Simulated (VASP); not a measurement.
**Y: single point with PBE**

The system is Y.

```
CELL_PARAMETERS angstrom
3.45163 0.00000 0.00000
-1.72581 2.98920 0.00000
0.00000 0.00000 11.07118
ATOMIC_POSITIONS crystal
Y 0.00000 0.00000 0.00000
Y 0.00000 0.00000 0.50000
Y 0.33333 0.66667 0.25000
Y 0.66667 0.33333 0.75000
```

```json
{"Program": "VASP 6.6.1", "Task": "single point", "Functional": "PBE", "Potentials or basis": "VASP PAW PBE potentials, release 64 (Y_sv)", "Cutoff": "520 eV", "k mesh": "11 × 11 × 3", "Occupations": "fermi-dirac, width 0.05 eV", "Spin": "collinear spin", "Starting moments": "[1.0, 1.0, 1.0, 1.0] μB", "Dipole correction": "no", "Further INCAR settings": "ALGO = Normal; EDIFF = 1e-06; NBANDS = 34"}
```

```
Pressure                                              : 6.0 GPa
Band gap on the k mesh                                : zero (filled and empty bands overlap)
Net moment                                            : 0.00 μB per cell
Valence electrons inside the program's atomic spheres : Y 9.62, 9.63 (each value once)
```

Stress tensor (GPa, compression positive):
```
5.87 0.00 0.00
0.00 5.87 0.00
0.00 0.00 6.12
```

Levels at points of the mesh, in eV from the Fermi level:
Spin up:
| k point | band 20 | band 21 | band 22 | band 23 | band 24 | band 25 |
| --- | --- | --- | --- | --- | --- | --- |
| (0.00, 0.00, 0.00) | -2.11 | 0.84 | 0.91 | 1.20 | 1.70 | 1.70 |
Spin down:
| k point | band 19 | band 20 | band 21 | band 22 | band 23 | band 24 | band 25 | band 26 |
| --- | --- | --- | --- | --- | --- | --- | --- | --- |
| (0.00, 0.00, 0.00) | -3.33 | -2.11 | 0.84 | 0.91 | 1.20 | 1.70 | 1.70 | 1.77 |

Wall time 5.5 min on 1 thread of Intel(R) Xeon(R) Platinum 8488C (Sapphire Rapids), with other jobs on the host, peak memory 0.4 GiB.

Caveat: the cell stands under pressure.
